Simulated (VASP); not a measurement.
# MgSe (Fm-3m) in VASP: notebook

MgSe is run at these levels: PBE; tasks: electric field gradients.

Everything below comes from runs of VASP 6.6.1. Logs are shortened: lines on timing, memory, paths and dates and some standing lists are left out, and cuts for length are marked.

## 1. The cell of the first run

It takes space group Fm-3m (No. 225, cubic). Conventional cell: a = 5.451 Å, b = 5.451 Å, c = 5.451 Å, α = 90.00°, β = 90.00°, γ = 90.00°. Within 3.6 Å of Mg (site symmetry m-3m) lie 6 Se at 2.73 Å. Se (site symmetry m-3m) has 6 Mg at 2.73 Å within 3.6 Å.

## 2. Electric field gradients, PBE

Input file INCAR:

```
PREC = Accurate
ENCUT = 520
EDIFF = 1E-8
ISMEAR = -1
SIGMA = 0.02
LREAL = F
LASPH = T
NELM = 120
ALGO = Normal
ISIF = 2
LWAVE = F
LCHARG = F
GGA = PE
LEFG = T
NBANDS = 11
GGA_COMPAT = F
```

Input file KPOINTS:

```
regular mesh
0
Gamma
  2 2 2
```

Input file POSCAR:

```
MgSe
1.0
    0.0000000000      2.7255000000      2.7255000000
    2.7255000000      0.0000000000      2.7255000000
    2.7255000000      2.7255000000      0.0000000000
Mg Se
1 1
Direct
    0.0000000000      0.0000000000      0.0000000000
    0.5000000000      0.5000000000      0.5000000000
```

Potentials or basis: VASP PAW PBE potentials, release 64 (Mg, Se).

Started as:

```console
$ cat potpaw_PBE.64/Mg/POTCAR potpaw_PBE.64/Se/POTCAR > POTCAR
$ mpirun -np 1 vasp_std > vasp.out
```

OUTCAR:

```text
PREC = Accurate
   ENCUT = 520
   EDIFF = 1E-8
   ISMEAR = -1
   LREAL = F
   LASPH = T
   NELM = 120
   ISIF = 2
   GGA = PE

 ion  position               nearest neighbor table
   1  0.000  0.000  0.000-   2 2.73   2 2.73   2 2.73   2 2.73   2 2.73   2 2.73
   2  0.500  0.500  0.500-   1 2.73   1 2.73   1 2.73   1 2.73   1 2.73   1 2.73

  LATTYP: Found a face centered cubic cell.
 ALAT       =     5.4510000000

  Lattice vectors:

 A1 = (   0.0000000000,   2.7255000000,   2.7255000000)
 A2 = (   2.7255000000,   0.0000000000,   2.7255000000)
 A3 = (   2.7255000000,   2.7255000000,   0.0000000000)

Analysis of symmetry for initial positions (statically):
=====================================================================
 Subroutine PRICEL returns:
 Original cell was already a primitive cell.

 Routine SETGRP: Setting up the symmetry group for a
 face centered cubic supercell.

 Subroutine GETGRP returns: Found 48 space group operations
 (whereof 48 operations were pure point group operations)
 out of a pool of 48 trial point group operations.

The static configuration has the point symmetry O_h .

Analysis of symmetry for dynamics (positions and initial velocities):
=====================================================================
 Subroutine PRICEL returns:
 Original cell was already a primitive cell.

 Routine SETGRP: Setting up the symmetry group for a
 face centered cubic supercell.

 Subroutine GETGRP returns: Found 48 space group operations
 (whereof 48 operations were pure point group operations)
 out of a pool of 48 trial point group operations.

The dynamic configuration has the point symmetry O_h .

 Subroutine INISYM returns: Found 48 space group operations
 (whereof 48 operations are pure point group operations),
 and found     1 'primitive' translations

----------------------------------------------------------------------------------------

                                     Primitive cell

  volume of cell :      40.4919

  direct lattice vectors                    reciprocal lattice vectors
     0.000000000  2.725500000  2.725500000    -0.183452578  0.183452578  0.183452578
     2.725500000  0.000000000  2.725500000     0.183452578 -0.183452578  0.183452578
     2.725500000  2.725500000  0.000000000     0.183452578  0.183452578 -0.183452578

  length of vectors
     3.854439064  3.854439064  3.854439064     0.317749185  0.317749185  0.317749185

  position of ions in fractional coordinates (direct lattice)
     0.000000000  0.000000000  0.000000000
     0.500000000  0.500000000  0.500000000

  ion indices of the primitive-cell ions
   primitive index   ion index
                 1           1
                 2           2

----------------------------------------------------------------------------------------

 KPOINTS: regular mesh

Automatic generation of k-mesh.
 Grid dimensions read from file:
 generate k-points for:    2    2    2

 Generating k-lattice:

  Cartesian coordinates                     Fractional coordinates (reciprocal lattice)
    -0.091726289  0.091726289  0.091726289     0.500000000  0.000000000  0.000000000
     0.091726289 -0.091726289  0.091726289     0.000000000  0.500000000  0.000000000
     0.091726289  0.091726289 -0.091726289     0.000000000  0.000000000  0.500000000

  Length of vectors
     0.158874593  0.158874593  0.158874593

  Shift w.r.t. Gamma in fractional coordinates (k-lattice)
     0.000000000  0.000000000  0.000000000

 Subroutine IBZKPT returns following result:
 ===========================================

 Found      3 irreducible k-points:

 Following reciprocal coordinates:
            Coordinates               Weight
  0.000000  0.000000  0.000000      1.000000
  0.500000  0.000000  0.000000      4.000000
  0.500000  0.500000  0.000000      3.000000
   k-points           NKPTS =      3   k-points in BZ     NKDIM =      3   number of bands    NBANDS=     11
   number of dos      NEDOS =    301   number of ions     NIONS =      2
   total plane-waves  NPLWV =  27000
   dimension x,y,z NGX =    30 NGY =   30 NGZ =   30
   dimension x,y,z NGXF=    60 NGYF=   60 NGZF=   60
   ions per type =               1   1
   NGX,Y,Z   is equivalent  to a cutoff of  12.94, 12.94, 12.94 a.u.
   NGXF,Y,Z  is equivalent  to a cutoff of  25.88, 25.88, 25.88 a.u.
 SYSTEM =  unknown system
   PREC   = accura    normal or accurate (medium, high low for compatibility)
   ISTART =      0    job   : 0-new  1-cont  2-samecut
   ICHARG =      2    charge: 1-file 2-atom 10-const
   ISPIN  =      1    spin polarized calculation?
   LNONCOLLINEAR =      F non collinear calculations
   LSORBIT =      F    spin-orbit coupling
   LASPH  =      T    aspherical Exc in radial PAW
   ENCUT  =  520.0 eV  38.22 Ry    6.18 a.u.   7.17  7.17  7.17*2*pi/ulx,y,z
   NELM   =    120;   NELMIN=  2; NELMDL= -5     # of ELM steps
   EDIFF  = 0.1E-07   stopping-criterion for ELM
   LREAL  =      F    real-space projection
   EDIFFG = 0.1E-06   stopping-criterion for IOM
   NSW    =      0    number of steps for IOM
   IBRION =     -1    ionic relax: 0-MD 1-quasi-New 2-CG
   NFREE  =      0    steps in history (QN), initial steepest desc. (CG)
   ISIF   =      2    stress and relaxation
   ISYM   =      2    0-nonsym 1-usesym 2-fastsym
   POTIM  = 0.5000    time-step for ionic-motion
   TEBEG  =    0.0;   TEEND  =   0.0 temperature during run
   PSTRESS=    0.0 pullay stress
   NELECT =       8.0000    total number of electrons
   NUPDOWN=      -1.0000    fix difference up-down
   EMIN   =  10.00;   EMAX   =-10.00  energy-range for DOS
   EFERMI =   0.00;   METHOD = LEGACY
   ISMEAR =    -1;   SIGMA  =   0.02  broadening in eV -4-tet -1-fermi 0-gaus
   EFERMI_NEDOS =   21; number of points for ismear=-14 and -15
   IALGO  =     38    algorithm
   IMIX   =      4    mixing-type and parameters
     AMIX     =   0.40;   BMIX     =  1.00
     AMIX_MAG =   1.60;   BMIX_MAG =  1.00
  volume/ion in A,a.u.               =      20.25       136.63
  Fermi-wavevector in a.u.,A,eV,Ry     =   0.953488  1.801831 12.369596  0.909140
  Thomas-Fermi vector in A             =   2.082148
   LORBIT       =      0    0 simple, 1 ext, 2 COOP (PROOUT), +10 PAW based schemes
   GGA     = PE    functional components
   LHFCALC =     F    Hartree Fock is set to
   AEXX    =    0.0000 exact exchange contribution
   IVDW    =     0    specifies the selected vdW correction
   LEPSILON=     F    determine dielectric tensor
   LRPA    =     F    only Hartree local field effects (RPA)
 non-spin polarized calculation
  energy-cutoff  :      520.00
  volume of cell :       40.49
 maximum number of plane-waves:      1106
 NGX is ok and might be reduce to    30
   NGX = 15   NGY = 15   NGZ = 15

 number of electron       8.0000001 magnetization

 Free energy of the ion-electron system (eV)
  ---------------------------------------------------
  ext. energy  EPLUGINS =         0.00000000
  ---------------------------------------------------
  free energy    TOTEN  =        -5.83521770 eV

  energy without entropy =       -5.83521770  energy(sigma->0) =       -5.83521770

 E-fermi :   4.0766     XC(G=0):  -9.3547

 val. band max:        3.6096321991   @ k =   0.0000   0.0000   0.0000
 cond. band min:       5.0581715268   @ k =   0.5000   0.5000   0.0000
 fundamental gap:      1.4485393277
 Fermi energy:         4.0765806320

 k-point     1 :       0.0000    0.0000    0.0000
  band No.  band energies     occupation
      1      -9.3017      2.00000
      2       3.6096      2.00000
      3       3.6096      2.00000
      4       3.6096      2.00000
      5       6.0652      0.00000
      6      10.7733      0.00000
      7      10.7733      0.00000
      8      10.7733      0.00000
      9      13.3210      0.00000
     10      13.3210      0.00000
     11      14.4113      0.00000

 k-point     2 :       0.5000    0.0000    0.0000
  band No.  band energies     occupation
      1      -8.1139      2.00000
      2      -1.5190      2.00000
      3       3.0101      2.00000
      4       3.0101      2.00000
      5       7.2576      0.00000
      6       9.3952      0.00000
      7       9.3952      0.00000
      8      11.9176      0.00000
      9      15.0165      0.00000
     10      17.2338      0.00000
     11      17.2339      0.00000

 k-point     3 :       0.5000    0.5000    0.0000
  band No.  band energies     occupation
      1      -7.7719      2.00000
      2      -0.7929      2.00000
      3       1.7452      2.00000
      4       1.7452      2.00000
      5       5.0582      0.00000
      6       7.3457      0.00000
      7      15.3706      0.00000
      8      15.5925      0.00000
      9      15.5925      0.00000
     10      15.9860      0.00000
     11      19.3386      0.00000

------------------------ aborting loop because EDIFF is reached ----------------------------------------

  FORCE on cell =-STRESS in cart. coord.  units (eV):
  Direction    XX          YY          ZZ          XY          YZ          ZX
  --------------------------------------------------------------------------------------
  -------------------------------------------------------------------------------------
  Total        2.1864897      2.1864897      2.1864897      0.0000000      0.0000000      0.0000000
  in kB       86.5146126     86.5146126     86.5146126      0.0000000      0.0000000      0.0000000
  external PRESSURE =      86.5146126 kB  Pullay stress =       0.0000000 kB

 VOLUME and BASIS-vectors are now :
 -----------------------------------------------------------------------------
  energy-cutoff  :      520.00
  volume of cell :       40.49
      direct lattice vectors                 reciprocal lattice vectors
     0.000000000  2.725500000  2.725500000    -0.183452578  0.183452578  0.183452578
     2.725500000  0.000000000  2.725500000     0.183452578 -0.183452578  0.183452578
     2.725500000  2.725500000  0.000000000     0.183452578  0.183452578 -0.183452578

 POSITION                                       TOTAL-FORCE (eV/Angst)
 -----------------------------------------------------------------------------------
      0.00000      0.00000      0.00000        -0.000000      0.000000      0.000000
      2.72550      2.72550      2.72550         0.000000     -0.000000     -0.000000
 -----------------------------------------------------------------------------------
    total drift:                               -0.000000     -0.000000      0.000000

  FREE ENERGIE OF THE ION-ELECTRON SYSTEM (eV)
  ---------------------------------------------------
  free  energy   TOTEN  =        -5.8352177019 eV

  energy  without entropy=       -5.8352177019  energy(sigma->0) =       -5.83521770

 Electric field gradients (V/A^2)
---------------------------------------------------------------------
 ion       V_xx      V_yy      V_zz      V_xy      V_xz      V_yz
---------------------------------------------------------------------
   1       0.000     0.000    -0.000     0.000     0.000     0.000
   2      -0.000    -0.000     0.000    -0.000    -0.000    -0.000
---------------------------------------------------------------------

 Electric field gradients after diagonalization (V/A^2)
 (convention: |V_zz| > |V_xx| > |V_yy|)
----------------------------------------------------------------------
 ion       V_xx      V_yy      V_zz     asymmetry (V_yy - V_xx)/ V_zz
----------------------------------------------------------------------
   1      -0.000    -0.000     0.000       0.000
   2       0.000     0.000    -0.001       0.000
----------------------------------------------------------------------

           NMR quadrupolar parameters

 Cq : quadrupolar parameter    Cq=e*Q*V_zz/h
 eta: asymmetry parameters     (V_yy - V_xx)/ V_zz
 Q  : nuclear electric quadrupole moment in mb (millibarn)
----------------------------------------------------------------------
 ion       Cq(MHz)       eta       Q (mb)
----------------------------------------------------------------------
   1       0.000       0.000       1.000
   2      -0.000       0.000       1.000
----------------------------------------------------------------------
```

It took 4.7 s on 1 thread of Intel Xeon Platinum 8488C (Sapphire Rapids), shared host; peak memory 0.15 GiB.

Results:

```yaml
Free_energy: -5.8352 eV
Pressure: 8.7 GPa
Band_gap_on_the_k_mesh: 1.45 eV, indirect (least direct gap 2.46 eV)
```

Levels at points of the mesh, in eV from the valence-band top:
```csv
k point,band 1,band 2,band 3,band 4,band 5,band 6,band 7,band 8
"(0.00, 0.00, 0.00)",-12.91,0.00,0.00,0.00,2.46,7.16,7.16,7.16
"(0.50, 0.00, 0.00)",-11.72,-5.13,-0.60,-0.60,3.65,5.79,5.79,8.31
"(0.50, 0.50, 0.00)",-11.38,-4.40,-1.86,-1.86,1.45,3.74,11.76,11.98
```

Caveat: the k points lie up to 1.00 Å⁻¹ apart; without QUAD_EFG the Cq values of the log hold for a quadrupole moment of 1 mb, not for the nuclei. A k mesh can miss the band edges.

(Continued in part 2 of 2.)
